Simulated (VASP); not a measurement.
Input of a VASP 6.6.1 run:

POSCAR

```
RbBr
1.0
   -0.1319728349      3.3288532558      3.3288532558
    3.3288532558     -0.1319728349      3.3288532558
    3.3288532558      3.3288532558     -0.1319728349
Rb Br
1 1
Direct
    0.0000000000      0.0000000000      0.0000000000
    0.5000000000      0.5000000000      0.5000000000
```

INCAR.step1

```
SYSTEM = RbBr
  PREC = Accurate
  ENCUT = 520
  EDIFF = 1E-5
  ISMEAR = 0
  SIGMA = 0.01
  LREAL = .False.
  LASPH = .True.
  NELM = 80
  ALGO = Normal
  ISIF = 2
  LWAVE = .True.
  LCHARG = .False.
  GGA = PE
  NBANDS = 15
```

INCAR.step2

```
SYSTEM = RbBr
  PREC = Accurate
  ENCUT = 520
  EDIFF = 1E-7
  ISMEAR = 0
  SIGMA = 0.01
  LREAL = .False.
  LASPH = .True.
  NELM = 80
  ALGO = Normal
  ISIF = 2
  LWAVE = .False.
  LCHARG = .False.
  GGA = PE
  LHFCALC = .True.
  HFSCREEN = 0.2079
  PRECFOCK = Normal
  ISTART = 1
  NBANDS = 15
```

File KPOINTS:

```
regular mesh
0
Gamma
  4 4 4
  0 0 0
```

Potentials or basis: VASP PAW PBE potentials, release 64 (Rb_sv, Br).

Run with:

```console
$ cat potpaw_PBE.64/Rb_sv/POTCAR potpaw_PBE.64/Br/POTCAR > POTCAR
$ cp INCAR.step1 INCAR
$ mpirun -np 1 vasp_std > vasp.out
$ cp INCAR.step2 INCAR
$ mpirun -np 1 vasp_std > vasp.out
```

Question: What does it give for the band gap on the k mesh?

Answer: 5.53 eV.

Question: What does it give for the pressure?

Answer: 1.3 GPa.

Stress tensor (GPa, compression positive):
```
1.25 0.12 0.12
0.12 1.25 0.12
0.12 0.12 1.25
```

Caveat: the cell differs from its parent crystal (strain along [111] -5.7%); the PAW data sets were made with another functional, which shifts forces and pressure a little.

The HSE06 single point behind this (2 atoms in its input) took 8.5 min of wall time on one MPI rank of Intel Xeon 6975P-C (Granite Rapids). The host was shared with other jobs, which can slow a run.
